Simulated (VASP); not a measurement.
# VInC4N4 (P-43m) in VASP: a series of runs

VInC4N4 is run at these levels: PBE; tasks: single point.

Everything below comes from runs of VASP 6.6.1. Logs are shortened: lines on timing, memory, paths and dates and some standing lists are left out, and cuts for length are marked.

## 1. The cell of the first run

The structure is cubic, space group P-43m (No. 215). The conventional cell has a = 6.067 Å, b = 6.067 Å, c = 6.067 Å, α = 90.00°, β = 90.00°, γ = 90.00°. V (site symmetry -43m) has 4 C at 1.99 Å within 2.6 Å. Within 2.8 Å of In (site symmetry -43m) lie 4 N at 2.08 Å. Within 1.6 Å of C (site symmetry 3m) lie 1 N at 1.19 Å. N (site symmetry 3m) has 1 C at 1.19 Å within 1.6 Å.

## 2. Single point, PBE

INCAR

```
  ALGO = Normal
  EDIFF = 1E-6
  ENCUT = 520
  GGA = PE
  ISIF = 2
  ISMEAR = 0
  LASPH = True
  LCHARG = False
  LREAL = False
  LWAVE = False
  NBANDS = 42
  NELM = 80
  PREC = Accurate
  SIGMA = 0.01
```

KPOINTS

```
k-points
0
Gamma
  6 6 6
```

POSCAR

```
VInC4N4
1.0
    6.0667608216      0.0000000000      0.0000000000
    0.0000000000      6.0667608216      0.0000000000
    0.0000000000      0.0000000000      6.0667608216
V In C N
1 1 4 4
Direct
    0.0000000000      0.0000000000      0.0000000000
    0.5000000000      0.5000000000      0.5000000000
    0.1892796946      0.1892796946      0.1892796946
    0.1892796946      0.8107203054      0.8107203054
    0.8107203054      0.1892796946      0.8107203054
    0.8107203054      0.8107203054      0.1892796946
    0.3022139144      0.3022139144      0.3022139144
    0.3022139144      0.6977860856      0.6977860856
    0.6977860856      0.3022139144      0.6977860856
    0.6977860856      0.6977860856      0.3022139144
```

Potentials or basis: VASP PAW PBE potentials, release 64 (V_sv, In_d, C, N).

The run is started by

```console
> cat potpaw_PBE.64/V_sv/POTCAR potpaw_PBE.64/In_d/POTCAR potpaw_PBE.64/C/POTCAR potpaw_PBE.64/N/POTCAR > POTCAR
> mpirun -np 1 vasp_std > vasp.out
```

OUTCAR:

```text
EDIFF = 1E-6
   ENCUT = 520
   GGA = PE
   ISIF = 2
   ISMEAR = 0
   LASPH = True
   LREAL = False
   NELM = 80
   PREC = Accurate

 ion  position               nearest neighbor table
   1  0.000  0.000  0.000-   3 1.99   4 1.99   5 1.99   6 1.99
   2  0.500  0.500  0.500-   7 2.08   8 2.08   9 2.08  10 2.08
   3  0.189  0.189  0.189-   7 1.19   1 1.99
   4  0.189  0.811  0.811-   8 1.19   1 1.99
   5  0.811  0.189  0.811-   9 1.19   1 1.99
   6  0.811  0.811  0.189-  10 1.19   1 1.99
   7  0.302  0.302  0.302-   3 1.19   2 2.08
   8  0.302  0.698  0.698-   4 1.19   2 2.08
   9  0.698  0.302  0.698-   5 1.19   2 2.08
  10  0.698  0.698  0.302-   6 1.19   2 2.08

  LATTYP: Found a simple cubic cell.
 ALAT       =     6.0667608216

  Lattice vectors:

 A1 = (   6.0667608216,   0.0000000000,   0.0000000000)
 A2 = (   0.0000000000,   6.0667608216,   0.0000000000)
 A3 = (   0.0000000000,   0.0000000000,   6.0667608216)

Analysis of symmetry for initial positions (statically):
=====================================================================
 Subroutine PRICEL returns:
 Original cell was already a primitive cell.

 Routine SETGRP: Setting up the symmetry group for a
 simple cubic supercell.

 Subroutine GETGRP returns: Found 24 space group operations
 (whereof 24 operations were pure point group operations)
 out of a pool of 48 trial point group operations.

The static configuration has the point symmetry T_d .

Analysis of symmetry for dynamics (positions and initial velocities):
=====================================================================
 Subroutine PRICEL returns:
 Original cell was already a primitive cell.

 Routine SETGRP: Setting up the symmetry group for a
 simple cubic supercell.

 Subroutine GETGRP returns: Found 24 space group operations
 (whereof 24 operations were pure point group operations)
 out of a pool of 48 trial point group operations.

The dynamic configuration has the point symmetry T_d .

 Subroutine INISYM returns: Found 24 space group operations
 (whereof 24 operations are pure point group operations),
 and found     1 'primitive' translations

----------------------------------------------------------------------------------------

                                     Primitive cell

  volume of cell :     223.2907

  direct lattice vectors                    reciprocal lattice vectors
     6.066760822  0.000000000  0.000000000     0.164832607  0.000000000  0.000000000
     0.000000000  6.066760822  0.000000000     0.000000000  0.164832607  0.000000000
     0.000000000  0.000000000  6.066760822     0.000000000  0.000000000  0.164832607

  length of vectors
     6.066760822  6.066760822  6.066760822     0.164832607  0.164832607  0.164832607

  position of ions in fractional coordinates (direct lattice)
     0.000000000  0.000000000  0.000000000
     0.500000000  0.500000000  0.500000000
     0.189279695  0.189279695  0.189279695
     0.189279695  0.810720305  0.810720305
     0.810720305  0.189279695  0.810720305
     0.810720305  0.810720305  0.189279695
     0.302213914  0.302213914  0.302213914
     0.302213914  0.697786086  0.697786086
     0.697786086  0.302213914  0.697786086
     0.697786086  0.697786086  0.302213914

  ion indices of the primitive-cell ions
   primitive index   ion index
                 1           1
                 2           2
                 3           3
                 4           4
                 5           5
                 6           6
                 7           7
                 8           8
                 9           9
                10          10

----------------------------------------------------------------------------------------

 KPOINTS: k-points

Automatic generation of k-mesh.
 Grid dimensions read from file:
 generate k-points for:    6    6    6

 Generating k-lattice:

  Cartesian coordinates                     Fractional coordinates (reciprocal lattice)
     0.027472101  0.000000000  0.000000000     0.166666667  0.000000000  0.000000000
     0.000000000  0.027472101  0.000000000     0.000000000  0.166666667  0.000000000
     0.000000000  0.000000000  0.027472101     0.000000000  0.000000000  0.166666667

  Length of vectors
     0.027472101  0.027472101  0.027472101

  Shift w.r.t. Gamma in fractional coordinates (k-lattice)
     0.000000000  0.000000000  0.000000000

 Subroutine IBZKPT returns following result:
 ===========================================

 Found     20 irreducible k-points:

 Following reciprocal coordinates:
            Coordinates               Weight
  0.000000  0.000000  0.000000      1.000000
  0.166667  0.000000  0.000000      6.000000
  0.333333  0.000000  0.000000      6.000000
  0.500000  0.000000  0.000000      3.000000
  0.166667  0.166667  0.000000     12.000000
  0.333333  0.166667  0.000000     24.000000
[... 12 lines left out ...]
  0.500000  0.500000  0.333333      6.000000
  0.500000  0.500000  0.500000      1.000000
   k-points           NKPTS =     20   k-points in BZ     NKDIM =     20   number of bands    NBANDS=     42
   number of dos      NEDOS =    301   number of ions     NIONS =     10
   total plane-waves  NPLWV = 110592
   dimension x,y,z NGX =    48 NGY =   48 NGZ =   48
   dimension x,y,z NGXF=    96 NGYF=   96 NGZF=   96
   ions per type =               1   1   4   4
   NGX,Y,Z   is equivalent  to a cutoff of  13.15, 13.15, 13.15 a.u.
   NGXF,Y,Z  is equivalent  to a cutoff of  26.31, 26.31, 26.31 a.u.
 SYSTEM =  unknown system
   PREC   = accura    normal or accurate (medium, high low for compatibility)
   ISTART =      0    job   : 0-new  1-cont  2-samecut
   ICHARG =      2    charge: 1-file 2-atom 10-const
   ISPIN  =      1    spin polarized calculation?
   LNONCOLLINEAR =      F non collinear calculations
   LSORBIT =      F    spin-orbit coupling
   LASPH  =      T    aspherical Exc in radial PAW
   ENCUT  =  520.0 eV  38.22 Ry    6.18 a.u.  11.28 11.28 11.28*2*pi/ulx,y,z
   NELM   =     80;   NELMIN=  2; NELMDL= -5     # of ELM steps
   EDIFF  = 0.1E-05   stopping-criterion for ELM
   LREAL  =      F    real-space projection
   EDIFFG = 0.1E-04   stopping-criterion for IOM
   NSW    =      0    number of steps for IOM
   IBRION =     -1    ionic relax: 0-MD 1-quasi-New 2-CG
   NFREE  =      0    steps in history (QN), initial steepest desc. (CG)
   ISIF   =      2    stress and relaxation
   ISYM   =      2    0-nonsym 1-usesym 2-fastsym
   POTIM  = 0.5000    time-step for ionic-motion
   TEBEG  =    0.0;   TEEND  =   0.0 temperature during run
   PSTRESS=    0.0 pullay stress
   NELECT =      62.0000    total number of electrons
   NUPDOWN=      -1.0000    fix difference up-down
   EMIN   =  10.00;   EMAX   =-10.00  energy-range for DOS
   EFERMI =   0.00;   METHOD = LEGACY
   ISMEAR =     0;   SIGMA  =   0.01  broadening in eV -4-tet -1-fermi 0-gaus
   EFERMI_NEDOS =   21; number of points for ismear=-14 and -15
   IALGO  =     38    algorithm
   IMIX   =      4    mixing-type and parameters
     AMIX     =   0.40;   BMIX     =  1.00
     AMIX_MAG =   1.60;   BMIX_MAG =  1.00
  volume/ion in A,a.u.               =      22.33       150.68
  Fermi-wavevector in a.u.,A,eV,Ry     =   1.068026  2.018277 15.519889  1.140680
  Thomas-Fermi vector in A             =   2.203661
   LORBIT       =      0    0 simple, 1 ext, 2 COOP (PROOUT), +10 PAW based schemes
   GGA     = PE    functional components
   LHFCALC =     F    Hartree Fock is set to
   AEXX    =    0.0000 exact exchange contribution
   IVDW    =     0    specifies the selected vdW correction
   LEPSILON=     F    determine dielectric tensor
   LRPA    =     F    only Hartree local field effects (RPA)
 non-spin polarized calculation
 Gauss-broadening in eV      SIGMA  =   0.01
  energy-cutoff  :      520.00
  volume of cell :      223.29
 maximum number of plane-waves:      6036
 NGX is ok and might be reduce to    48

 number of electron      62.0000003 magnetization

 Free energy of the ion-electron system (eV)
  ---------------------------------------------------
  ext. energy  EPLUGINS =         0.00000000
  ---------------------------------------------------
  free energy    TOTEN  =       -76.81371868 eV

  energy without entropy =      -76.81371868  energy(sigma->0) =      -76.81371868

 E-fermi :   1.1115     XC(G=0):  -6.9989

 val. band max:        0.9344277077   @ k =   0.5000   0.0000   0.0000
 cond. band min:       1.2096866981   @ k =   0.0000   0.0000   0.0000
 fundamental gap:      0.2752589904
 Fermi energy:         1.1115336104

 k-point     1 :       0.0000    0.0000    0.0000
  band No.  band energies     occupation
      1     -62.7733      2.00000
      2     -36.6821      2.00000
      3     -36.6821      2.00000
      4     -36.6821      2.00000
      5     -18.0316      2.00000
      6     -17.9890      2.00000
[... 34 lines left out ...]
     41       4.8788      0.00000
     42       4.9420      0.00000

 k-point     2 :       0.1667    0.0000    0.0000
  band No.  band energies     occupation
      1     -62.7733      2.00000
      2     -36.6821      2.00000
      3     -36.6821      2.00000
      4     -36.6821      2.00000
      5     -18.0289      2.00000
      6     -17.9913      2.00000
[... 34 lines left out ...]
     41       5.0809      0.00000
     42       5.1497      0.00000

 k-point     3 :       0.3333    0.0000    0.0000
  band No.  band energies     occupation
      1     -62.7733      2.00000
      2     -36.6821      2.00000
      3     -36.6821      2.00000
      4     -36.6821      2.00000
      5     -18.0219      2.00000
      6     -17.9973      2.00000
[... 34 lines left out ...]
     41       5.1759      0.00000
     42       5.1894      0.00000

 k-point     4 :       0.5000    0.0000    0.0000
  band No.  band energies     occupation
      1     -62.7733      2.00000
      2     -36.6821      2.00000
      3     -36.6821      2.00000
      4     -36.6821      2.00000
      5     -18.0163      2.00000
      6     -18.0023      2.00000
[... 664 lines left out ...]
     41       5.1774      0.00000
     42       5.3070      0.00000

 k-point    19 :       0.5000    0.5000    0.3333
  band No.  band energies     occupation
      1     -62.7733      2.00000
      2     -36.6821      2.00000
      3     -36.6821      2.00000
      4     -36.6821      2.00000
      5     -18.0022      2.00000
      6     -18.0013      2.00000
[... 34 lines left out ...]
     41       5.1095      0.00000
     42       5.2417      0.00000

 k-point    20 :       0.5000    0.5000    0.5000
  band No.  band energies     occupation
      1     -62.7733      2.00000
      2     -36.6821      2.00000
      3     -36.6821      2.00000
      4     -36.6821      2.00000
      5     -18.0013      2.00000
      6     -18.0013      2.00000
[... 34 lines left out ...]
     41       4.8910      0.00000
     42       5.2044      0.00000

------------------------ aborting loop because EDIFF is reached ----------------------------------------

  FORCE on cell =-STRESS in cart. coord.  units (eV):
  Direction    XX          YY          ZZ          XY          YZ          ZX
  --------------------------------------------------------------------------------------
  -------------------------------------------------------------------------------------
  Total        0.4493031      0.4493031      0.4493031      0.0000000     -0.0000000      0.0000000
  in kB        3.2238841      3.2238841      3.2238841      0.0000000     -0.0000000      0.0000000
  external PRESSURE =       3.2238841 kB  Pullay stress =       0.0000000 kB

 VOLUME and BASIS-vectors are now :
 -----------------------------------------------------------------------------
  energy-cutoff  :      520.00
  volume of cell :      223.29
      direct lattice vectors                 reciprocal lattice vectors
     6.066760822  0.000000000  0.000000000     0.164832607  0.000000000  0.000000000
     0.000000000  6.066760822  0.000000000     0.000000000  0.164832607  0.000000000
     0.000000000  0.000000000  6.066760822     0.000000000  0.000000000  0.164832607

 POSITION                                       TOTAL-FORCE (eV/Angst)
 -----------------------------------------------------------------------------------
      0.00000      0.00000      0.00000        -0.000000     -0.000000      0.000000
      3.03338      3.03338      3.03338        -0.000000     -0.000000      0.000000
      1.14831      1.14831      1.14831        -0.153706     -0.153706     -0.153706
      1.14831      4.91845      4.91845        -0.153706      0.153706      0.153706
      4.91845      1.14831      4.91845         0.153706     -0.153706      0.153706
      4.91845      4.91845      1.14831         0.153706      0.153706     -0.153706
      1.83346      1.83346      1.83346         0.165464      0.165464      0.165464
      1.83346      4.23330      4.23330         0.165464     -0.165464     -0.165464
      4.23330      1.83346      4.23330        -0.165464      0.165464     -0.165464
      4.23330      4.23330      1.83346        -0.165464     -0.165464      0.165464
 -----------------------------------------------------------------------------------
    total drift:                                0.000000      0.000000     -0.000000

  FREE ENERGIE OF THE ION-ELECTRON SYSTEM (eV)
  ---------------------------------------------------
  free  energy   TOTEN  =       -76.8137186807 eV

  energy  without entropy=      -76.8137186807  energy(sigma->0) =      -76.81371868
```

Run time: 2.3 min. Hardware: 1 thread of AMD EPYC 9R45 (Zen 5), shared host; peak memory 0.41 GiB.

What came out:

| Quantity | Value |
| --- | --- |
| Free energy | -76.8137 eV |
| Pressure | 0.3 GPa |
| Largest force | 0.287 eV/Å |
| Band gap on the k mesh | 0.28 eV (least direct gap 0.38 eV) |

Forces in eV/Å, atoms in the order of the input:
```
V    0.000  0.000  0.000
In   0.000  0.000  0.000
C   -0.154 -0.154 -0.154
C   -0.154  0.154  0.154
C    0.154 -0.154  0.154
C    0.154  0.154 -0.154
N    0.165  0.165  0.165
N    0.165 -0.165 -0.165
N   -0.165  0.165 -0.165
N   -0.165 -0.165  0.165
```

Caveat: spin-orbit coupling is left out, which moves the levels of the heavy elements. A k mesh can miss the band edges.

(Continued in part 2 of 2.)
